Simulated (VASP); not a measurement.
# ZrO2 (Fm-3m) in VASP: a series of runs

Runs on ZrO2. Level: PBEsol. Tasks: relaxation of cell and atoms.

Everything below comes from runs of VASP 6.6.1. Logs are shortened: lines on timing, memory, paths and dates and some standing lists are left out, and cuts for length are marked.

### 1 The cell of the first run

It takes space group Fm-3m (No. 225, cubic). The conventional cell has a = 5.097 Å, b = 5.097 Å, c = 5.097 Å, α = 90.00°, β = 90.00°, γ = 90.00°. Zr (site symmetry m-3m) has 8 O at 2.21 Å within 2.9 Å. Within 2.9 Å of O (site symmetry -43m) lie 4 Zr at 2.21 Å and 6 O at 2.55 Å.

### 2 Relaxation of cell and atoms, PBEsol, target pressure -2 GPa, at which the enthalpy is minimised

The input, INCAR:

```
SYSTEM = ZrO2
PREC = Accurate
ENCUT = 600
EDIFF = 1E-7
ISMEAR = 0
SIGMA = 0.02
LREAL = .FALSE.
LASPH = .TRUE.
NELM = 120
ALGO = Normal
ISIF = 3
LWAVE = .FALSE.
LCHARG = .FALSE.
GGA = PS
IBRION = 2
NSW = 70
EDIFFG = -0.008
PSTRESS = -20.0
GGA_COMPAT = .FALSE.
NELMIN = 4
```

The input, KPOINTS:

```
Automatic mesh
0
G
  8 8 8
  0 0 0
```

The input, POSCAR:

```
ZrO2
1.0
    0.0000000000      2.5482937479      2.5482937479
    2.5482937479      0.0000000000      2.5482937479
    2.5482937479      2.5482937479      0.0000000000
Zr O
1 2
Direct
    0.0000000000      0.0000000000      0.0000000000
    0.2500000000      0.2500000000      0.2500000000
    0.7500000000      0.7500000000      0.7500000000
```

Potentials or basis: VASP PAW PBE potentials, release 64 (Zr_sv, O).

The run is started by

```console
cat potpaw_PBE.64/Zr_sv/POTCAR potpaw_PBE.64/O/POTCAR > POTCAR
mpirun -np 1 vasp_std > vasp.out
```

OUTCAR:

```text
SYSTEM = ZrO2
   PREC = Accurate
   ENCUT = 600
   EDIFF = 1E-7
   ISMEAR = 0
   LREAL = .FALSE.
   LASPH = .TRUE.
   NELM = 120
   ISIF = 3
   GGA = PS
   IBRION = 2
   NSW = 70
   EDIFFG = -0.008
   PSTRESS = -20.0
   NELMIN = 4

 ion  position               nearest neighbor table
   1  0.000  0.000  0.000-   3 2.21   3 2.21   3 2.21   2 2.21   3 2.21   2 2.21   2 2.21   2 2.21

   2  0.250  0.250  0.250-   1 2.21   1 2.21   1 2.21   1 2.21
   3  0.750  0.750  0.750-   1 2.21   1 2.21   1 2.21   1 2.21

  LATTYP: Found a face centered cubic cell.
 ALAT       =     5.0965874958

  Lattice vectors:

 A1 = (   0.0000000000,   2.5482937479,   2.5482937479)
 A2 = (   2.5482937479,   0.0000000000,   2.5482937479)
 A3 = (   2.5482937479,   2.5482937479,   0.0000000000)

Analysis of symmetry for initial positions (statically):
=====================================================================
 Subroutine PRICEL returns:
 Original cell was already a primitive cell.

 Routine SETGRP: Setting up the symmetry group for a
 face centered cubic supercell.

 Subroutine GETGRP returns: Found 48 space group operations
 (whereof 48 operations were pure point group operations)
 out of a pool of 48 trial point group operations.

The static configuration has the point symmetry O_h .

Analysis of symmetry for dynamics (positions and initial velocities):
=====================================================================
 Subroutine PRICEL returns:
 Original cell was already a primitive cell.

 Routine SETGRP: Setting up the symmetry group for a
 face centered cubic supercell.

 Subroutine GETGRP returns: Found 48 space group operations
 (whereof 48 operations were pure point group operations)
 out of a pool of 48 trial point group operations.

The dynamic configuration has the point symmetry O_h .

 Subroutine INISYM returns: Found 48 space group operations
 (whereof 48 operations are pure point group operations),
 and found     1 'primitive' translations

----------------------------------------------------------------------------------------

                                     Primitive cell

  volume of cell :      33.0962

  direct lattice vectors                    reciprocal lattice vectors
     0.000000000  2.548293748  2.548293748    -0.196209719  0.196209719  0.196209719
     2.548293748  0.000000000  2.548293748     0.196209719 -0.196209719  0.196209719
     2.548293748  2.548293748  0.000000000     0.196209719  0.196209719 -0.196209719

  length of vectors
     3.603831579  3.603831579  3.603831579     0.339845202  0.339845202  0.339845202

  position of ions in fractional coordinates (direct lattice)
     0.000000000  0.000000000  0.000000000
     0.250000000  0.250000000  0.250000000
     0.750000000  0.750000000  0.750000000

  ion indices of the primitive-cell ions
   primitive index   ion index
                 1           1
                 2           2
                 3           3

----------------------------------------------------------------------------------------

 KPOINTS: Automatic mesh

Automatic generation of k-mesh.
 Grid dimensions read from file:
 generate k-points for:    8    8    8

 Generating k-lattice:

  Cartesian coordinates                     Fractional coordinates (reciprocal lattice)
    -0.024526215  0.024526215  0.024526215     0.125000000  0.000000000  0.000000000
     0.024526215 -0.024526215  0.024526215     0.000000000  0.125000000  0.000000000
     0.024526215  0.024526215 -0.024526215     0.000000000  0.000000000  0.125000000

  Length of vectors
     0.042480650  0.042480650  0.042480650

  Shift w.r.t. Gamma in fractional coordinates (k-lattice)
     0.000000000  0.000000000  0.000000000

 Subroutine IBZKPT returns following result:
 ===========================================

 Found     29 irreducible k-points:

 Following reciprocal coordinates:
            Coordinates               Weight
  0.000000  0.000000  0.000000      1.000000
  0.125000  0.000000  0.000000      8.000000
  0.250000  0.000000  0.000000      8.000000
  0.375000  0.000000  0.000000      8.000000
  0.500000  0.000000  0.000000      4.000000
  0.125000  0.125000  0.000000      6.000000
[... 16 lines left out ...]
  0.500000  0.250000  0.125000     48.000000
 -0.375000  0.250000  0.125000     24.000000
 [... further k-points ...]
   k-points           NKPTS =     29   k-points in BZ     NKDIM =     29   number of bands    NBANDS=     16
   number of dos      NEDOS =    301   number of ions     NIONS =      3
   total plane-waves  NPLWV =  27000
   dimension x,y,z NGX =    30 NGY =   30 NGZ =   30
   dimension x,y,z NGXF=    60 NGYF=   60 NGZF=   60
   ions per type =               1   2
   NGX,Y,Z   is equivalent  to a cutoff of  13.84, 13.84, 13.84 a.u.
   NGXF,Y,Z  is equivalent  to a cutoff of  27.68, 27.68, 27.68 a.u.
 SYSTEM =  ZrO2
   PREC   = accura    normal or accurate (medium, high low for compatibility)
   ISTART =      0    job   : 0-new  1-cont  2-samecut
   ICHARG =      2    charge: 1-file 2-atom 10-const
   ISPIN  =      1    spin polarized calculation?
   LNONCOLLINEAR =      F non collinear calculations
   LSORBIT =      F    spin-orbit coupling
   LASPH  =      T    aspherical Exc in radial PAW
   ENCUT  =  600.0 eV  44.10 Ry    6.64 a.u.   7.20  7.20  7.20*2*pi/ulx,y,z
   NELM   =    120;   NELMIN=  4; NELMDL= -5     # of ELM steps
   EDIFF  = 0.1E-06   stopping-criterion for ELM
   LREAL  =      F    real-space projection
   EDIFFG = -.8E-02   stopping-criterion for IOM
   NSW    =     70    number of steps for IOM
   IBRION =      2    ionic relax: 0-MD 1-quasi-New 2-CG
   NFREE  =      1    steps in history (QN), initial steepest desc. (CG)
   ISIF   =      3    stress and relaxation
   ISYM   =      2    0-nonsym 1-usesym 2-fastsym
   POTIM  = 0.5000    time-step for ionic-motion
   TEBEG  =    0.0;   TEEND  =   0.0 temperature during run
   PSTRESS=  -20.0 pullay stress
   NELECT =      24.0000    total number of electrons
   NUPDOWN=      -1.0000    fix difference up-down
   EMIN   =  10.00;   EMAX   =-10.00  energy-range for DOS
   EFERMI =   0.00;   METHOD = LEGACY
   ISMEAR =     0;   SIGMA  =   0.02  broadening in eV -4-tet -1-fermi 0-gaus
   EFERMI_NEDOS =   21; number of points for ismear=-14 and -15
   IALGO  =     38    algorithm
   IMIX   =      4    mixing-type and parameters
     AMIX     =   0.40;   BMIX     =  1.00
     AMIX_MAG =   1.60;   BMIX_MAG =  1.00
  volume/ion in A,a.u.               =      11.03        74.45
  Fermi-wavevector in a.u.,A,eV,Ry     =   1.470796  2.779401 29.432677  2.163241
  Thomas-Fermi vector in A             =   2.586009
   LORBIT       =      0    0 simple, 1 ext, 2 COOP (PROOUT), +10 PAW based schemes
   GGA     = PS    functional components
   LHFCALC =     F    Hartree Fock is set to
   AEXX    =    0.0000 exact exchange contribution
   IVDW    =     0    specifies the selected vdW correction
   LEPSILON=     F    determine dielectric tensor
   LRPA    =     F    only Hartree local field effects (RPA)
 conjugate gradient relaxation of ions
 non-spin polarized calculation
 Gauss-broadening in eV      SIGMA  =   0.02
  energy-cutoff  :      600.00
  volume of cell :       33.10
 maximum number of plane-waves:      1124
 NGX is ok and might be reduce to    30
   NGX = 15   NGY = 15   NGZ = 15

--------------------------------------- Ionic step        1  -------------------------------------------

 number of electron      23.9999995 magnetization

 Free energy of the ion-electron system (eV)
  ---------------------------------------------------
  ext. energy  EPLUGINS =         0.00000000
  ---------------------------------------------------
  free energy    TOTEN  =       -29.92256293 eV

  energy without entropy =      -29.92256293  energy(sigma->0) =      -29.92256293

------------------------ aborting loop because EDIFF is reached ----------------------------------------

  FORCE on cell =-STRESS in cart. coord.  units (eV):
  Direction    XX          YY          ZZ          XY          YZ          ZX
  --------------------------------------------------------------------------------------
  -------------------------------------------------------------------------------------
  Total       -0.9233860     -0.9233860     -0.9233860      0.0000000      0.0000000      0.0000000
  in kB      -44.7008106    -44.7008106    -44.7008106      0.0000000      0.0000000      0.0000000
  external PRESSURE =     -24.7008106 kB  Pullay stress =     -20.0000000 kB

 VOLUME and BASIS-vectors are now :
 -----------------------------------------------------------------------------
  energy-cutoff  :      600.00
  volume of cell :       33.10
      direct lattice vectors                 reciprocal lattice vectors
     0.000000000  2.548293748  2.548293748    -0.196209719  0.196209719  0.196209719
     2.548293748  0.000000000  2.548293748     0.196209719 -0.196209719  0.196209719
     2.548293748  2.548293748  0.000000000     0.196209719  0.196209719 -0.196209719
[... 48 lines left out ...]
  FREE ENERGIE OF THE ION-ELECTRON SYSTEM (eV)
  ---------------------------------------------------
  free  energy   TOTEN  =       -29.9299877265 eV

  energy  without entropy=      -29.9299877265  energy(sigma->0) =      -29.92998773

  enthalpy is  TOTEN    =       -30.3330418416 eV   P V=       -0.4030541151

--------------------------------------- Ionic step        3  -------------------------------------------

 number of electron      23.9999996 magnetization

 Free energy of the ion-electron system (eV)
  ---------------------------------------------------
  ext. energy  EPLUGINS =         0.00000000
  ---------------------------------------------------
  free energy    TOTEN  =       -29.92940882 eV

  energy without entropy =      -29.92940882  energy(sigma->0) =      -29.92940882

 E-fermi :   7.3535     XC(G=0): -12.0910

 val. band max:        7.1591660242   @ k =   0.5000   0.5000   0.0000
 cond. band min:      10.4584472984   @ k =   0.0000   0.0000   0.0000
 fundamental gap:      3.2992812742
 Fermi energy:         7.3535449550

 k-point     1 :       0.0000    0.0000    0.0000
  band No.  band energies     occupation
      1     -40.7614      2.00000
      2     -18.6237      2.00000
      3     -18.6237      2.00000
      4     -18.6237      2.00000
      5     -11.0105      2.00000
      6      -8.3758      2.00000
[... 8 lines left out ...]
     15      13.5791      0.00000
     16      16.6379      0.00000
[... 419 lines left out ...]
 k-point    24 :      -0.3750    0.2500    0.1250
  band No.  band energies     occupation
      1     -40.7035      2.00000
      2     -19.2462      2.00000
      3     -18.9146      2.00000
      4     -18.7397      2.00000
      5      -9.6141      2.00000
      6      -8.9682      2.00000
[... 8 lines left out ...]
     15      13.3598      0.00000
     16      14.5397      0.00000

 [... further k-points ...]

------------------------ aborting loop because EDIFF is reached ----------------------------------------

  FORCE on cell =-STRESS in cart. coord.  units (eV):
  Direction    XX          YY          ZZ          XY          YZ          ZX
  --------------------------------------------------------------------------------------
  -------------------------------------------------------------------------------------
  Total       -0.4110282     -0.4110282     -0.4110282     -0.0000000      0.0000000      0.0000000
  in kB      -20.1027346    -20.1027346    -20.1027346     -0.0000000      0.0000000      0.0000000
  external PRESSURE =      -0.1027346 kB  Pullay stress =     -20.0000000 kB

 VOLUME and BASIS-vectors are now :
 -----------------------------------------------------------------------------
  energy-cutoff  :      600.00
  volume of cell :       32.76
      direct lattice vectors                 reciprocal lattice vectors
    -0.000000000  2.539602207  2.539602207    -0.196881228  0.196881228  0.196881228
     2.539602207  0.000000000  2.539602207     0.196881228 -0.196881228  0.196881228
     2.539602207  2.539602207  0.000000000     0.196881228  0.196881228 -0.196881228

 POSITION                                       TOTAL-FORCE (eV/Angst)
 -----------------------------------------------------------------------------------
      0.00000      0.00000      0.00000        -0.000000      0.000000     -0.000000
      1.26980      1.26980      1.26980        -0.000000     -0.000000     -0.000000
      3.80940      3.80940      3.80940         0.000000      0.000000      0.000000
 -----------------------------------------------------------------------------------
    total drift:                                0.000000     -0.000000      0.000000

  FREE ENERGIE OF THE ION-ELECTRON SYSTEM (eV)
  ---------------------------------------------------
  free  energy   TOTEN  =       -29.9294088183 eV

  energy  without entropy=      -29.9294088183  energy(sigma->0) =      -29.92940882

  enthalpy is  TOTEN    =       -30.3383364868 eV   P V=       -0.4089276685

 reached required accuracy - stopping structural energy minimisation
```

It took 2 min on 1 thread of AMD EPYC 7R13, shared host; peak memory 0.18 GiB.

What came out:

```yaml
Free_energy: -29.9294 eV
Relaxed_volume: 10.92 Å³/atom
Relaxed_cell: a = 3.592 Å, b = 3.592 Å, c = 3.592 Å, α = 60.00°, β = 60.00°, γ = 60.00°
Space_group_after_relaxing_to_0.1_Å: Fm-3m (No. 225)
Energy_change_on_relaxing_the_run_minimises_the_enthalpy: -2.3 meV/atom
Ionic_steps: 3
Pressure_after_relaxing: -2.0 GPa
Band_gap_on_the_k_mesh: 3.30 eV (least direct gap 3.73 eV)
```

The path:
```tsv
step	energy change (eV)	largest force (eV/Å)	pressure (GPa)	volume (Å³)
1	0.0000	0.0000	-4.47	33.10
2	-0.0074	0.0000	1.67	32.29
3	-0.0068	0.0000	-2.01	32.76
```

Final structure:
```yaml
crystal:
  lattice:
    - [0.00000, 2.53960, 2.53960]
    - [2.53960, 0.00000, 2.53960]
    - [2.53960, 2.53960, 0.00000]
  atoms:
    - { symbol: Zr, position: [0.00000, 0.00000, 0.00000] }
    - { symbol: O, position: [0.25000, 0.25000, 0.25000] }
    - { symbol: O, position: [0.75000, 0.75000, 0.75000] }
```

Levels at points of the mesh, in eV from the valence-band top:
```
           k point  band 8  band 9  band 10  band 11  band 12  band 13  band 14  band 15  band 16
(0.00, 0.00, 0.00)   -5.32   -5.32    -0.54    -0.54    -0.54     3.30     3.30     6.42     9.48
(0.50, 0.00, 0.00)   -4.30   -2.59    -2.51    -1.67    -1.67     3.96     3.96     6.15     8.55
(0.50, 0.50, 0.00)   -3.19   -3.19    -1.53    -1.53     0.00     3.73     4.73     5.88     7.34
```

Caveat: the cell is relaxed towards a set pressure, so the run minimises the enthalpy, not the energy; the PAW data sets were made with another functional, which shifts forces and pressure a little. A k mesh can miss the band edges.

### 3 Relaxation of cell and atoms, PBEsol, target pressure 5 GPa, at which the enthalpy is minimised

This run uses another cell than the first one, of 10.62 Å³/atom.

The input, INCAR:

```
SYSTEM = ZrO2
  PREC = Accurate
  ENCUT = 600
  EDIFF = 1E-7
  ISMEAR = 0
  SIGMA = 0.02
  LREAL = .FALSE.
  LASPH = .TRUE.
  NELM = 120
  ALGO = Normal
  ISIF = 3
  LWAVE = .FALSE.
  LCHARG = .FALSE.
  GGA = PS
  IBRION = 2
  NSW = 70
  EDIFFG = -0.008
  ISYM = 0
  PSTRESS = 50.0
  GGA_COMPAT = .FALSE.
  NELMIN = 4
```

KPOINTS is that of step 2.

The input, POSCAR:

```
ZrO2
1.0
    0.0000000000      2.5160027771      2.5160027771
    2.5160027771      0.0000000000      2.5160027771
    2.5160027771      2.5160027771      0.0000000000
Zr O
1 2
Direct
    0.0000000000      0.0000000000      0.0000000000
    0.2500000000      0.2500000000      0.2500000000
    0.7500000000      0.7500000000      0.7500000000
```

Potentials or basis: VASP PAW PBE potentials, release 64 (Zr_sv, O).

The run is started by

```console
cat potpaw_PBE.64/Zr_sv/POTCAR potpaw_PBE.64/O/POTCAR > POTCAR
mpirun -np 1 vasp_std > vasp.out
```

Wall time 9.9 min (1 thread of AMD EPYC 7R13, shared host); peak memory 0.29 GiB.

The run converged. Its results:

```yaml
Free_energy: -29.9182 eV
Relaxed_volume: 10.63 Å³/atom
Relaxed_cell: a = 3.560 Å, b = 3.560 Å, c = 3.560 Å, α = 60.00°, β = 60.00°, γ = 60.00°
Space_group_after_relaxing_to_0.1_Å: Fm-3m (No. 225)
Energy_change_on_relaxing_the_run_minimises_the_enthalpy: -0.4 meV/atom
Ionic_steps: 3
Pressure_after_relaxing: 5.0 GPa
Band_gap_on_the_k_mesh: 3.37 eV (least direct gap 3.82 eV)
```

The path:
```tsv
step	energy change (eV)	largest force (eV/Å)	pressure (GPa)	volume (Å³)
1	0.0000	0.0000	5.33	31.85
2	-0.0031	0.0000	4.46	31.96
3	-0.0012	0.0000	5.00	31.89
```

Final structure:
```xyz
3
Lattice="0.0000 2.5170 2.5170 2.5170 0.0000 2.5170 2.5170 2.5170 0.0000" Properties=species:S:1:pos:R:3 pbc="T T T"
Zr    0.0000    2.5170    2.5170
O     1.2585    1.2585    1.2585
O     3.7755    3.7755    3.7755
```

Levels at points of the mesh, in eV from the valence-band top:
```
           k point  band 8  band 9  band 10  band 11  band 12  band 13  band 14  band 15  band 16
(0.00, 0.00, 0.00)   -5.48   -5.48    -0.55    -0.55    -0.55     3.37     3.37     6.62     9.81
(0.50, 0.00, 0.00)   -4.43   -2.64    -2.54    -1.69    -1.69     4.07     4.07     6.40     8.83
(0.00, 0.50, 0.00)   -4.43   -2.64    -2.54    -1.69    -1.69     4.07     4.07     6.40     8.87
(0.00, 0.00, 0.50)   -4.43   -2.64    -2.54    -1.69    -1.69     4.07     4.07     6.40     8.91
(0.50, 0.50, 0.50)   -4.43   -2.64    -2.54    -1.69    -1.69     4.07     4.07     6.40     8.83
(0.50, 0.50, 0.00)   -3.24   -3.24    -1.57    -1.57     0.00     3.82     4.88     6.13     7.58
(0.00, 0.50, 0.50)   -3.24   -3.24    -1.57    -1.57     0.00     3.82     4.88     6.13     7.58
(0.50, 0.00, 0.50)   -3.24   -3.24    -1.57    -1.57     0.00     3.82     4.88     6.13     7.58
```

Caveat: the cell is relaxed towards a set pressure, so the run minimises the enthalpy, not the energy; the PAW data sets were made with another functional, which shifts forces and pressure a little.
